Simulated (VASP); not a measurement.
# CdSe (F-43m) in VASP: a series of runs

CdSe is run at these levels: LDA; tasks: elastic constants.

Everything below comes from runs of VASP 6.6.1. Logs are shortened: lines on timing, memory, paths and dates and some standing lists are left out, and cuts for length are marked.

## 1. The cell of the first run

It takes space group F-43m (No. 216, cubic). The conventional cell has a = 5.673 Å, b = 5.673 Å, c = 5.673 Å, α = 90.00°, β = 90.00°, γ = 90.00°. Within 3.2 Å of Cd (site symmetry -43m) lie 4 Se at 2.46 Å. Se (site symmetry -43m) has 4 Cd at 2.46 Å within 3.2 Å.

## 2. Elastic constants, LDA

Input file INCAR:

```
SYSTEM = CdSe
PREC = Accurate ; ENCUT = 600
EDIFF = 1E-8 ; ISMEAR = 0
SIGMA = 0.01 ; LREAL = .FALSE.
LASPH = .TRUE. ; NELM = 100
ALGO = Normal ; ISIF = 3
LWAVE = .FALSE. ; LCHARG = .TRUE.
GGA = CA ; IBRION = 6
NFREE = 2 ; POTIM = 0.015
NSW = 1
```

Input file KPOINTS:

```
Automatic mesh
0
G
  6 6 6
  0 0 0
```

Input file POSCAR:

```
CdSe
1.0
    0.0000000000      2.8363331821      2.8363331821
    2.8363331821      0.0000000000      2.8363331821
    2.8363331821      2.8363331821      0.0000000000
Cd Se
1 1
Direct
    0.0000000000      0.0000000000      0.0000000000
    0.7500000000      0.7500000000      0.7500000000
```

Potentials or basis: VASP PAW LDA potentials, release 64 (Cd, Se).

On the command line:

```console
cat potpaw_LDA.64/Cd/POTCAR potpaw_LDA.64/Se/POTCAR > POTCAR
mpirun -np 1 vasp_std > vasp.out
```

OUTCAR:

```text
SYSTEM = CdSe
   PREC = Accurate
   ENCUT = 600
   EDIFF = 1E-8
   ISMEAR = 0
   LREAL = .FALSE.
   LASPH = .TRUE.
   NELM = 100
   ISIF = 3
   GGA = CA
   IBRION = 6
   NFREE = 2
   POTIM = 0.015
   NSW = 1

 ion  position               nearest neighbor table
   1  0.000  0.000  0.000-   2 2.46   2 2.46   2 2.46   2 2.46
   2  0.750  0.750  0.750-   1 2.46   1 2.46   1 2.46   1 2.46

  LATTYP: Found a face centered cubic cell.
 ALAT       =     5.6726663642

  Lattice vectors:

 A1 = (   0.0000000000,   2.8363331821,   2.8363331821)
 A2 = (   2.8363331821,   0.0000000000,   2.8363331821)
 A3 = (   2.8363331821,   2.8363331821,   0.0000000000)

Analysis of symmetry for initial positions (statically):
=====================================================================
 Subroutine PRICEL returns:
 Original cell was already a primitive cell.

 Routine SETGRP: Setting up the symmetry group for a
 face centered cubic supercell.

 Subroutine GETGRP returns: Found 24 space group operations
 (whereof 24 operations were pure point group operations)
 out of a pool of 48 trial point group operations.

The static configuration has the point symmetry T_d .

Analysis of symmetry for dynamics (positions and initial velocities):
=====================================================================
 Subroutine PRICEL returns:
 Original cell was already a primitive cell.

 Routine SETGRP: Setting up the symmetry group for a
 face centered cubic supercell.

 Subroutine GETGRP returns: Found 24 space group operations
 (whereof 24 operations were pure point group operations)
 out of a pool of 48 trial point group operations.

The dynamic configuration has the point symmetry T_d .

 Subroutine INISYM returns: Found 24 space group operations
 (whereof 24 operations are pure point group operations),
 and found     1 'primitive' translations

----------------------------------------------------------------------------------------

                                     Primitive cell

  volume of cell :      45.6354

  direct lattice vectors                    reciprocal lattice vectors
     0.000000000  2.836333182  2.836333182    -0.176283944  0.176283944  0.176283944
     2.836333182  0.000000000  2.836333182     0.176283944 -0.176283944  0.176283944
     2.836333182  2.836333182  0.000000000     0.176283944  0.176283944 -0.176283944

  length of vectors
     4.011180854  4.011180854  4.011180854     0.305332748  0.305332748  0.305332748

  position of ions in fractional coordinates (direct lattice)
     0.000000000  0.000000000  0.000000000
     0.750000000  0.750000000  0.750000000

  ion indices of the primitive-cell ions
   primitive index   ion index
                 1           1
                 2           2

----------------------------------------------------------------------------------------

 KPOINTS: Automatic mesh

Automatic generation of k-mesh.
 Grid dimensions read from file:
 generate k-points for:    6    6    6

 Generating k-lattice:

  Cartesian coordinates                     Fractional coordinates (reciprocal lattice)
    -0.029380657  0.029380657  0.029380657     0.166666667  0.000000000  0.000000000
     0.029380657 -0.029380657  0.029380657     0.000000000  0.166666667  0.000000000
[... 99 lines left out ...]

------------------------ aborting loop because EDIFF is reached ----------------------------------------

  FORCE on cell =-STRESS in cart. coord.  units (eV):
  Direction    XX          YY          ZZ          XY          YZ          ZX
  --------------------------------------------------------------------------------------
  -------------------------------------------------------------------------------------
  Total        4.5383898      4.5383898      4.5383898      0.0000000      0.0000000      0.0000000
  in kB      159.3348013    159.3348013    159.3348013      0.0000000      0.0000000      0.0000000
  external PRESSURE =     159.3348013 kB  Pullay stress =       0.0000000 kB
[... 89 lines left out ...]
  FREE ENERGIE OF THE ION-ELECTRON SYSTEM (eV)
  ---------------------------------------------------
  free  energy   TOTEN  =        -6.3043512855 eV

  energy  without entropy=       -6.3043512855  energy(sigma->0) =       -6.30435129

[... ionic steps 4 to 14 ...]

--------------------------------------- Ionic step       15  -------------------------------------------

 number of electron      18.0000001 magnetization

------------------------ aborting loop because EDIFF is reached ----------------------------------------
[... 67 lines left out ...]
--------------------------------------- Ionic step       17  -------------------------------------------

 number of electron      18.0000000 magnetization

 Free energy of the ion-electron system (eV)
  ---------------------------------------------------
  ext. energy  EPLUGINS =         0.00000000
  ---------------------------------------------------
  free energy    TOTEN  =        -6.37542674 eV

  energy without entropy =       -6.37542674  energy(sigma->0) =       -6.37542674

 E-fermi :   2.8432     XC(G=0): -10.2472

 val. band max:        2.8013847395   @ k =   0.0000   0.0000   0.0000
 cond. band min:       3.5741622926   @ k =   0.0000   0.0000   0.0000
 fundamental gap:      0.7727775531
 Fermi energy:         2.8431945167

 k-point     1 :       0.0000    0.0000    0.0000
  band No.  band energies     occupation
      1     -11.2883      2.00000
      2      -6.1827      2.00000
      3      -6.1673      2.00000
      4      -6.1519      2.00000
      5      -5.5126      2.00000
      6      -5.5123      2.00000
      7       2.7942      2.00000
      8       2.7984      2.00000
      9       2.8014      2.00000
     10       3.5742      0.00000
     11       8.4943      0.00000
     12       8.5013      0.00000
     13       8.5095      0.00000
[... 354 lines left out ...]
  band No.  band energies     occupation
      1     -10.6421      2.00000
      2      -5.9828      2.00000
      3      -5.9194      2.00000
      4      -5.5820      2.00000
      5      -5.4610      2.00000
      6      -5.0277      2.00000
      7      -2.7097      2.00000
      8       0.5543      2.00000
      9       1.2221      2.00000
     10       6.3151      0.00000
     11       8.2553      0.00000
     12       9.9599      0.00000
     13      10.4210      0.00000

 [... further k-points ...]
[... 5 lines left out ...]
  --------------------------------------------------------------------------------------
  -------------------------------------------------------------------------------------
  Total        4.5379574      4.5427062      4.5427062      0.0000000     -0.2386105      0.0000000
  in kB      159.3196201    159.4863428    159.4863428      0.0000000     -8.3771923      0.0000000
  external PRESSURE =     159.4307686 kB  Pullay stress =       0.0000000 kB
[... 17 lines left out ...]
  FREE ENERGIE OF THE ION-ELECTRON SYSTEM (eV)
  ---------------------------------------------------
  free  energy   TOTEN  =        -6.3754267374 eV

  energy  without entropy=       -6.3754267374  energy(sigma->0) =       -6.37542674

 INTERNAL STRAIN TENSORS FROM STRAINED CELLS
 ============================================

 INTERNAL STRAIN TENSOR FOR ION    1 for displacements in x,y,z  (eV/Angst):
          X           Y           Z          XY          YZ          ZX
  --------------------------------------------------------------------------------
  x    -0.00000     0.00000     0.00000     0.00000   -15.90391     0.00000
  y    -0.00000     0.00000     0.00000     0.00000     0.00000   -15.90394
  z    -0.00000     0.00000     0.00000   -15.90468     0.00000     0.00000

 INTERNAL STRAIN TENSORS FROM DISPLACED ATOMS
 ============================================

 INTERNAL STRAIN TENSOR FOR ION    1 for displacements in x,y,z  (eV/Angst):
          X           Y           Z          XY          YZ          ZX
  --------------------------------------------------------------------------------
  x     0.00000     0.00000     0.00000     0.00000   -15.89207     0.00000
  y    -0.00000     0.00000    -0.00000     0.00000     0.00000   -15.89207
  z     0.00000     0.00000     0.00000   -15.89207     0.00000     0.00000

 INTERNAL STRAIN TENSOR FOR ION    2 for displacements in x,y,z  (eV/Angst):
          X           Y           Z          XY          YZ          ZX
  --------------------------------------------------------------------------------
  x    -0.00000    -0.00000    -0.00000     0.00000    15.89950     0.00000
  y    -0.00000    -0.00000    -0.00000     0.00000     0.00000    15.89950
  z    -0.00000    -0.00000    -0.00000    15.89950     0.00000     0.00000

 Eigenvectors and eigenvalues of the dynamical matrix
 ----------------------------------------------------

   1 f  =    7.128917 THz    44.792307 2PiTHz  237.795080 cm-1    29.482819 meV
             X         Y         Z           dx          dy          dz
      0.000000  0.000000  0.000000    -0.582593    0.269172   -0.022084
      4.254500  4.254500  4.254500     0.695483   -0.321329    0.026363
[... 21 lines left out ...]
   6 f/i=    0.001782 THz     0.011197 2PiTHz    0.059445 cm-1     0.007370 meV
             X         Y         Z           dx          dy          dz
      0.000000  0.000000  0.000000    -0.061103    0.704305   -0.296421
      4.254500  4.254500  4.254500    -0.051185    0.589983   -0.248306

--------------------------------------------------------------------------------------------------------

 ELASTIC MODULI CONTR FROM IONIC RELAXATION (kBar)
 Direction    XX          YY          ZZ          XY          YZ          ZX
 --------------------------------------------------------------------------------
 XX          -0.0000     -0.0000     -0.0000      0.0000      0.0000      0.0000
 YY          -0.0000     -0.0000     -0.0000      0.0000      0.0000      0.0000
 ZZ          -0.0000     -0.0000     -0.0000      0.0000      0.0000      0.0000
 XY           0.0000      0.0000      0.0000   -919.8692      0.0000      0.0000
 YZ           0.0000      0.0000      0.0000      0.0000   -919.8692      0.0000
 ZX           0.0000      0.0000      0.0000      0.0000      0.0000   -919.8692
 --------------------------------------------------------------------------------

 TOTAL ELASTIC MODULI (kBar)
 Direction    XX          YY          ZZ          XY          YZ          ZX
 --------------------------------------------------------------------------------
 XX        1098.4255   1100.6415   1100.6415      0.0000      0.0000      0.0000
 YY        1100.6415   1098.4255   1100.6415      0.0000      0.0000      0.0000
 ZZ        1100.6415   1100.6415   1098.4255      0.0000      0.0000     -0.0000
 XY           0.0000      0.0000      0.0000     66.0325      0.0000      0.0000
 YZ           0.0000      0.0000      0.0000      0.0000     66.0325      0.0000
 ZX           0.0000      0.0000     -0.0000      0.0000      0.0000     66.0325
 --------------------------------------------------------------------------------
```

Wall time 2 min (1 thread of Intel Xeon 6975P-C (Granite Rapids), shared host); peak memory 0.23 GiB.

Results:

```
Elastic constants C11, C12, C44                         : 126, 126, 7 GPa
Voigt bulk modulus                                      : 126 GPa
Highest phonon frequency at Γ, LO-TO splitting left out : 238 cm⁻¹
```

Phonon frequencies in cm⁻¹ (negative: imaginary):
```tsv
q point	frequencies
(0.000, 0.000, 0.000)	0 0 0 238 238 238
```

Elastic tensor in Voigt notation (GPa, in the Cartesian axes of the cell as first typed):
```
126 126 126   0   0   0
126 126 126   0   0   0
126 126 126   0   0   0
  0   0   0   7   0   0
  0   0   0   0   7   0
  0   0   0   0   0   7
```

Clamped-ion elastic tensor (GPa):
```
126 126 126   0   0   0
126 126 126   0   0   0
126 126 126   0   0   0
  0   0   0  99   0   0
  0   0   0   0  99   0
  0   0   0   0   0  99
```

On the elastic constants: the cell is under a pressure of 15.9 GPa, the mean of the first three numbers on OUTCAR's first "in kB" line. With IBRION = 6, VASP's tables follow a convention in which the nine constants of the upper-left block (C11, C12, …, C33) lack the cell's pressure, while stability, moduli and sound speeds follow from the slopes of stress against strain, which include it. So 15.9 GPa was added to those nine, and the others, such as C44, are unchanged. That makes C11 126 GPa in place of 110, and the Voigt bulk modulus 126 GPa in place of 110. The table in the OUTCAR excerpt is as VASP printed it.

Caveat: the cell is under stress, which shifts elastic constants; the elastic tensor has a negative eigenvalue, so either the cell is unstable as it stands or the mesh is too thin.

## 3. Elastic constants, LDA

This run uses another cell than the first one, of 23.86 Å³/atom, 1.046 times its volume.

Input file INCAR:

```
SYSTEM = CdSe
ALGO     = Normal         ! electronic algorithm
EDIFF    = 1E-8           ! SCF threshold, eV
ENCUT    = 600            ! plane-wave cutoff, eV
IBRION   = 6              ! ionic algorithm
ISIF     = 3              ! what is computed and relaxed
ISMEAR   = 0              ! smearing method
LASPH    = .TRUE.         ! aspherical terms in the spheres
LCHARG   = .FALSE.        ! write CHGCAR
LREAL    = .FALSE.        ! projectors in reciprocal space
LWAVE    = .FALSE.        ! write WAVECAR
NBANDS   = 16             ! bands
NELM     = 60             ! most SCF steps
NFREE    = 2            
NSW      = 1              ! ionic steps
POTIM    = 0.015          ! step
PREC     = Accurate       ! precision mode
SIGMA    = 0.01           ! smearing width, eV
```

Input file KPOINTS:

```
k-points
0
G
  6 6 6
  0 0 0
```

Input file POSCAR:

```
CdSe
1.0
    0.0000000000      2.8789260969      2.8789260969
    2.8789260969      0.0000000000      2.8789260969
    2.8789260969      2.8789260969      0.0000000000
Cd Se
1 1
Direct
    0.0000000000      0.0000000000      0.0000000000
    0.7500000000      0.7500000000      0.7500000000
```

Potentials or basis: VASP PAW LDA potentials, release 64 (Cd, Se).

On the command line:

```console
cat potpaw_LDA.64/Cd/POTCAR potpaw_LDA.64/Se/POTCAR > POTCAR
mpirun -np 1 vasp_std > vasp.out
```

Wall time 3.8 min (1 thread of Intel Xeon 6975P-C (Granite Rapids), shared host); peak memory 0.25 GiB.

The run converged. Its results:

```yaml
Elastic_constants_C11_C12_C44: 109, 103, 13 GPa
Voigt_bulk_modulus: 105 GPa
Highest_phonon_frequency_at_Γ_LO-TO_splitting_left_out: 221 cm⁻¹
```

Phonon frequencies in cm⁻¹ (negative: imaginary):
```
              q point        frequencies
(0.000, 0.000, 0.000)  0 0 0 221 221 221
```

Elastic tensor in Voigt notation (GPa, in the Cartesian axes of the cell as first typed):
```
109 103 103   0   0   0
103 109 103   0   0   0
103 103 109   0   0   0
  0   0   0  13   0   0
  0   0   0   0  13   0
  0   0   0   0   0  13
```

Clamped-ion elastic tensor (GPa):
```
109 103 103   0   0   0
103 109 103   0   0   0
103 103 109   0   0   0
  0   0   0  84   0   0
  0   0   0   0  84   0
  0   0   0   0   0  84
```

On the elastic constants: here the cell is under a pressure of 10.8 GPa, so 10.8 GPa was added to the nine constants of the upper-left block (C11, C12, …, C33). That makes C11 109 GPa in place of 98, and the Voigt bulk modulus 105 GPa in place of 94.

Caveat: the cell is under stress, which shifts elastic constants.
